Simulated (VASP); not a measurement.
Here is a VASP 6.6.1 calculation.

File INCAR:

```
ALGO = Normal
EDIFF = 1E-6
ENCUT = 600
GGA = PE
GGA_COMPAT = F
ISIF = 2
ISMEAR = 0
LASPH = T
LCHARG = F
LREAL = F
LWAVE = F
NBANDS = 11
NELM = 120
PREC = Accurate
SIGMA = 0.1
```

KPOINTS

```
k-points
0
Gamma
  8 8 8
```

Contents of POSCAR:

```
Ni
1.0
    0.0000000000      1.7619350000      1.7619350000
    1.7619350000      0.0000000000      1.7619350000
    1.7619350000      1.7619350000      0.0000000000
Ni
1
Direct
    0.0000000000      0.0000000000      0.0000000000
```

Potentials or basis: VASP PAW PBE potentials, release 64 (Ni).

The run is started by

```console
$ cat potpaw_PBE.64/Ni/POTCAR > POTCAR
$ mpirun -np 1 vasp_std > vasp.out
```

Problem. Estimate the band gap on the k mesh.

Solution. Zero (bands 5 and 6 overlap by 0.96 eV).

Problem. What does it give for the pressure?

Solution. -1.7 GPa.

Caveat: the k points lie up to 0.39 Å⁻¹ apart, too coarse for converged energies and pressures of a metal; the run has no spin polarisation. Spin polarisation is off, so any magnetic state and its effect on volume and gap are missing.

Cost: the PBE single point behind this took 5.8 s (wall time) on one MPI rank of Intel Xeon (Emerald Rapids). The host was shared with other jobs.
